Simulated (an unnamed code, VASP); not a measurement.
**WC: VASP beside the unnamed code**

```
W C
1.0
     2.88434    0.00000    0.00000
    -1.44217    2.49791    0.00000
     0.00000    0.00000    2.81242
W C
1 1
Direct
  0.00000 0.00000 0.00000
  0.66667 0.33333 0.50000
```

Alike in both runs: functional LDA; k mesh 24 × 24 × 20; occupations gaussian, width 0.1 eV; no spin polarisation.

The unnamed code relaxed the structure, and its values are those at the end. VASP's run is a single point on that final structure, the one shown.

|  | VASP | unnamed code |
| --- | --- | --- |
| version | VASP 6.6.1 | unnamed code |
| potentials or method | VASP PAW LDA potentials, release 64 (W_sv, C), cutoff 520 eV | scalar-relativistic, plane waves, PAW |
| valence electrons in the cell | 18 | 18 |

```tsv
	VASP	unnamed code	unnamed code less VASP
gap on the k mesh at the Fermi level (eV)	none	none	-
pressure (GPa)	2.6	0.0	-2.57
```

LDA's correlation is that of Perdew and Zunger in VASP and of Perdew and Wang (1992) in the unnamed code. A gap of «none» marks a metal or a gap that the smearing closes.

Neither program's run includes spin-orbit coupling.

Cost of the runs:

- unnamed code: 25 s of wall time on 4 threads of an Intel Xeon Platinum 8259CL (Skylake/Cascade Lake), started by `dft run input.yaml --threads 4 --pin off --max-ram 10240MiB --backend cpu --events-out ev --progress --plain --runs-dir out`.

Each run was timed once on a shared host, so it is rough. The unnamed code's time covers its whole relaxation, of 5 steps. The unnamed code was a development build.
